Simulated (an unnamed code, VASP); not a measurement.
# One calculation of AgBr, two programs

```
Ag Br
1.0
     0.00000    2.84704    2.84704
     2.84704    0.00000    2.84704
     2.84704    2.84704    0.00000
Ag Br
1 1
Direct
  0.50000 0.50000 0.50000
  0.00000 0.00000 0.00000
```

Change from the starting cell: volume scaled by 0.96, crystal datasets.

Alike in both runs: task electric field gradients; functional PBE; k mesh 7 × 7 × 7; occupations fermi-dirac, width 0.03 eV; no spin polarisation.

|  | VASP | unnamed code |
| --- | --- | --- |
| version | VASP 6.6.1 | unnamed code |
| potentials or method | VASP PAW PBE potentials, release 64 (Ag, Br), cutoff 400 eV | all-electron PAW with datasets made for the crystal, scalar-relativistic |

VASP gave:

```
pressure (GPa) : 3.4
```

**Question.** Which values does the unnamed code return?

**Answer.** Pressure (GPa): 3.6.

The unnamed code ran all-electron here, and VASP with PAW potentials.

How long it took:

|  | VASP | unnamed code |
| --- | --- | --- |
| wall time | not given | 3 s |
| run on | 1 core | 1 thread |
| processor | Intel Xeon 6975P-C | Intel Xeon 6975P-C (Granite Rapids) |
| launch command | `mpirun -np 1 vasp_std > vasp.out` | `dft run input.yaml --threads 1 --pin off --max-ram 3072MiB --backend cpu --events-out ev --progress --plain --runs-dir out` |

Each run was timed once on a host shared with other jobs, which can slow it. A time includes anything else that the run computed. The unnamed code was a development build.
